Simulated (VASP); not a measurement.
# Co in VASP: notebook

The runs below take Co through single point, with LDA.

All numbers are computed with VASP 6.6.1; they aren't measurements. Logs are shortened: lines on timing, memory, paths and dates and some standing lists are left out, and cuts for length are marked.

### Step 1. The cell of the first run

The typed cell holds 2 atoms: a = 3.796 Å, b = 3.796 Å, c = 3.346 Å, α = 102.62°, β = 102.62°, γ = 143.85°.

### Step 2. Single point, LDA (10.10 Å³/atom)

INCAR

```
ALGO = Normal
EDIFF = 1E-7
ENCUT = 520
GGA = CA
ISIF = 2
ISMEAR = -1
LASPH = True
LCHARG = False
LREAL = False
LWAVE = False
NBANDS = 16
NELM = 80
PREC = Accurate
SIGMA = 0.1
```

KPOINTS

```
k-points
0
Gamma
  21 21 15
```

POSCAR

```
Co
1.0
   -2.7287231524      2.3753807225      1.1510492826
    2.3753807225     -2.7287231524      1.1510492826
    1.9952986643      1.9952986643     -1.7981965901
Co
2
Direct
    0.9890403338      0.0109596662      0.0000000000
    0.7609596662      0.2390403338      0.5000000000
```

Potentials or basis: VASP PAW LDA potentials, release 64 (Co).

The run is started by

```
cat potpaw_LDA.64/Co/POTCAR > POTCAR
mpirun -np 1 vasp_std > vasp.out
```

OUTCAR:

```text
EDIFF = 1E-7
   ENCUT = 520
   GGA = CA
   ISIF = 2
   ISMEAR = -1
   LASPH = True
   LREAL = False
   NELM = 80
   PREC = Accurate

 ion  position               nearest neighbor table
   1  0.989  0.011  0.000-   2 2.29   2 2.29   2 2.35   2 2.35   2 2.35   2 2.35
   2  0.761  0.239  0.500-   1 2.29   1 2.29   1 2.35   1 2.35   1 2.35   1 2.35

  Warning from LATTYP: Got some problem with cell dimensions!
  Tried to take original basis but could not verify dimensions!
  LATTYP: Found a base centered monoclinic cell.
 ALAT       =     2.3557078659
 B/A-ratio  =     3.0641715079
 C/A-ratio  =     1.0086659954
 COS(beta)  =    -0.0000560250

  Lattice vectors:

 A1 = (  -2.7287231524,   2.3753807225,   1.1510492826)
 A2 = (   2.3753807225,  -2.7287231524,   1.1510492826)
 A3 = (   1.6419562344,   1.6419562344,   0.5039019751)

Analysis of symmetry for initial positions (statically):
=====================================================================
 Subroutine PRICEL returns:
 Original cell was already a primitive cell.

 Routine SETGRP: Setting up the symmetry group for a
 base centered monoclinic supercell.

 Subroutine GETGRP returns: Found  4 space group operations
 (whereof  2 operations were pure point group operations)
 out of a pool of  4 trial point group operations.

The static configuration has the point symmetry C_2 .
 The point group associated with its full space group is C_2h.

Analysis of symmetry for dynamics (positions and initial velocities):
=====================================================================
 Subroutine PRICEL returns:
 Original cell was already a primitive cell.

 Routine SETGRP: Setting up the symmetry group for a
 base centered monoclinic supercell.

 Subroutine GETGRP returns: Found  4 space group operations
 (whereof  2 operations were pure point group operations)
 out of a pool of  4 trial point group operations.

The dynamic configuration has the point symmetry C_2 .
 The point group associated with its full space group is C_2h.

 Subroutine INISYM returns: Found  4 space group operations
 (whereof  2 operations are pure point group operations),
 and found     1 'primitive' translations

----------------------------------------------------------------------------------------

                                     Primitive cell

  volume of cell :      20.2020

  direct lattice vectors                    reciprocal lattice vectors
[... 85 lines left out ...]
   ENCUT  =  520.0 eV  38.22 Ry    6.18 a.u.   7.06  7.06  6.22*2*pi/ulx,y,z
   NELM   =     80;   NELMIN=  2; NELMDL= -5     # of ELM steps
   EDIFF  = 0.1E-06   stopping-criterion for ELM
   LREAL  =      F    real-space projection
   EDIFFG = 0.1E-05   stopping-criterion for IOM
   NSW    =      0    number of steps for IOM
   IBRION =     -1    ionic relax: 0-MD 1-quasi-New 2-CG
   NFREE  =      0    steps in history (QN), initial steepest desc. (CG)
   ISIF   =      2    stress and relaxation
   ISYM   =      2    0-nonsym 1-usesym 2-fastsym
   POTIM  = 0.5000    time-step for ionic-motion
   TEBEG  =    0.0;   TEEND  =   0.0 temperature during run
   PSTRESS=    0.0 pullay stress
   NELECT =      18.0000    total number of electrons
   NUPDOWN=      -1.0000    fix difference up-down
   EMIN   =  10.00;   EMAX   =-10.00  energy-range for DOS
   EFERMI =   0.00;   METHOD = LEGACY
   ISMEAR =    -1;   SIGMA  =   0.10  broadening in eV -4-tet -1-fermi 0-gaus
   EFERMI_NEDOS =   21; number of points for ismear=-14 and -15
   IALGO  =     38    algorithm
   IMIX   =      4    mixing-type and parameters
     AMIX     =   0.40;   BMIX     =  1.00
     AMIX_MAG =   1.60;   BMIX_MAG =  1.00
  volume/ion in A,a.u.               =      10.10        68.16
  Fermi-wavevector in a.u.,A,eV,Ry     =   1.575315  2.976914 33.764455  2.481617
  Thomas-Fermi vector in A             =   2.676317
   LORBIT       =      0    0 simple, 1 ext, 2 COOP (PROOUT), +10 PAW based schemes
   GGA     = CA    functional components
   LHFCALC =     F    Hartree Fock is set to
   AEXX    =    0.0000 exact exchange contribution
   IVDW    =     0    specifies the selected vdW correction
   LEPSILON=     F    determine dielectric tensor
   LRPA    =     F    only Hartree local field effects (RPA)
 non-spin polarized calculation
  energy-cutoff  :      520.00
  volume of cell :       20.20
 maximum number of plane-waves:       559
   NGX = 15   NGY = 15   NGZ = 13

 number of electron      18.0000000 magnetization

 Free energy of the ion-electron system (eV)
  ---------------------------------------------------
  ext. energy  EPLUGINS =         0.00000000
  ---------------------------------------------------
  free energy    TOTEN  =       -15.69347696 eV

  energy without entropy =      -15.55534893  energy(sigma->0) =      -15.62441295

 E-fermi :  10.9802     XC(G=0): -14.1226

 val. band max:       10.9798125295   @ k =  -0.2381  -0.4762   0.4000
 cond. band min:      10.9806441830   @ k =  -0.2381   0.0952   0.0667
 fundamental gap:      0.0008316534
 Fermi energy:        10.9802468214

 k-point     1 :       0.0000    0.0000    0.0000
  band No.  band energies     occupation
      1       1.7769      2.00000
      2       5.8655      2.00000
      3       7.0647      2.00000
      4       8.0528      2.00000
      5       8.6830      2.00000
      6       9.6941      1.99999
[... 433 lines left out ...]
      3       7.0454      2.00000
      4       7.5884      2.00000
      5       9.0849      2.00000
      6       9.3049      2.00000
[... 8 lines left out ...]
     15      25.5084      0.00000
     16      27.6868      0.00000

 [... further k-points ...]

------------------------ aborting loop because EDIFF is reached ----------------------------------------

  FORCE on cell =-STRESS in cart. coord.  units (eV):
  Direction    XX          YY          ZZ          XY          YZ          ZX
  --------------------------------------------------------------------------------------
  -------------------------------------------------------------------------------------
  Total       -0.1096083     -0.1096083     -0.1299749      0.0135980      0.0053927      0.0053927
  in kB       -8.6927902     -8.6927902    -10.3080220      1.0784302      0.4276848      0.4276835
  external PRESSURE =      -9.2312008 kB  Pullay stress =       0.0000000 kB

 VOLUME and BASIS-vectors are now :
 -----------------------------------------------------------------------------
  energy-cutoff  :      520.00
  volume of cell :       20.20
      direct lattice vectors                 reciprocal lattice vectors
    -2.728723152  2.375380723  1.151049283     0.129199647  0.325120425  0.504118536
     2.375380723 -2.728723152  1.151049283     0.325120425  0.129199647  0.504118536
     1.995298664  1.995298664 -1.798196590     0.290816252  0.290816252  0.089273086

 POSITION                                       TOTAL-FORCE (eV/Angst)
 -----------------------------------------------------------------------------------
     -2.67278      2.31944      1.15105        -0.008344      0.008344     -0.000000
     -0.51099      2.15294      0.25195         0.008344     -0.008344      0.000000
 -----------------------------------------------------------------------------------
    total drift:                               -0.000000     -0.000000      0.000000

  FREE ENERGIE OF THE ION-ELECTRON SYSTEM (eV)
  ---------------------------------------------------
  free  energy   TOTEN  =       -15.6934769604 eV

  energy  without entropy=      -15.5553489344  energy(sigma->0) =      -15.62441295
```

It took 7.1 min on 1 thread of Intel Xeon 6975P-C (Granite Rapids), shared host; peak memory 0.56 GiB.

Results:

```yaml
Free_energy: -15.6935 eV
Pressure: -0.9 GPa
Largest_force: 0.012 eV/Å
Band_gap_on_the_k_mesh: zero (bands 9 and 10 overlap by 1.42 eV)
```

Forces in eV/Å, atoms in the order of the input:
```
Co  -0.008  0.008  0.000
Co   0.008 -0.008  0.000
```

Stress tensor (GPa, compression positive):
```
-0.87  0.11  0.04
 0.11 -0.87  0.04
 0.04  0.04 -1.03
```

Caveat: the run has no spin polarisation.

### Step 3. Single point, LDA (11.31 Å³/atom)

This run uses another cell than the first one, of 11.31 Å³/atom.

INCAR

```
SYSTEM = Co
PREC     = Accurate       ! precision mode
ENCUT    = 520            ! plane-wave cutoff, eV
EDIFF    = 1E-7           ! SCF threshold, eV
ISMEAR   = -1             ! smearing method
SIGMA    = 0.1            ! smearing width, eV
LREAL    = .False.        ! projectors in reciprocal space
LASPH    = .True.         ! aspherical terms in the spheres
NELM     = 100            ! most SCF steps
ALGO     = Normal         ! electronic algorithm
ISIF     = 2              ! what is computed and relaxed
LWAVE    = .False.        ! write WAVECAR
LCHARG   = .False.        ! write CHGCAR
NBANDS   = 16             ! bands
```

KPOINTS

```
regular mesh
0
Gamma
  21 21 15
  0 0 0
```

POSCAR

```
Co
1.0
   -2.8337757749      2.4668300782      1.1953633222
    2.4668300782     -2.8337757749      1.1953633222
    2.0721153091      2.0721153091     -1.8674250376
Co
2
Direct
    0.9890403338      0.0109596662      0.0000000000
    0.7609596662      0.2390403338      0.5000000000
```

Potentials or basis: VASP PAW LDA potentials, release 64 (Co).

The run is started by

```
cat potpaw_LDA.64/Co/POTCAR > POTCAR
mpirun -np 1 vasp_std > vasp.out
```

Wall time 10 min (1 thread of Intel Xeon 6975P-C (Granite Rapids), shared host); peak memory 0.61 GiB.

Results (log left out):

| Property | Result |
| --- | --- |
| Free energy | -15.4778 eV |
| Pressure | -24.9 GPa |
| Largest force | 0.238 eV/Å |
| Band gap on the k mesh | zero (bands 9 and 10 overlap by 1.19 eV) |

Forces in eV/Å, atoms in the order of the input:
```
Co   0.168 -0.168  0.000
Co  -0.168  0.168  0.000
```

Stress tensor (GPa, compression positive):
```
-25.84   0.31  -0.41
  0.31 -25.84  -0.41
 -0.41  -0.41 -22.96
```

Levels at points of the mesh, in eV from the Fermi level:
| k point | band 5 | band 6 | band 7 | band 8 | band 9 | band 10 | band 11 | band 12 | band 13 | band 14 |
| --- | --- | --- | --- | --- | --- | --- | --- | --- | --- | --- |
| (0.00, 0.00, 0.00) | -1.95 | -1.09 | -0.93 | -0.41 | -0.12 | 0.19 | 0.64 | 1.89 | 8.48 | 15.80 |

Caveat: the cell stands under tension; the run has no spin polarisation.
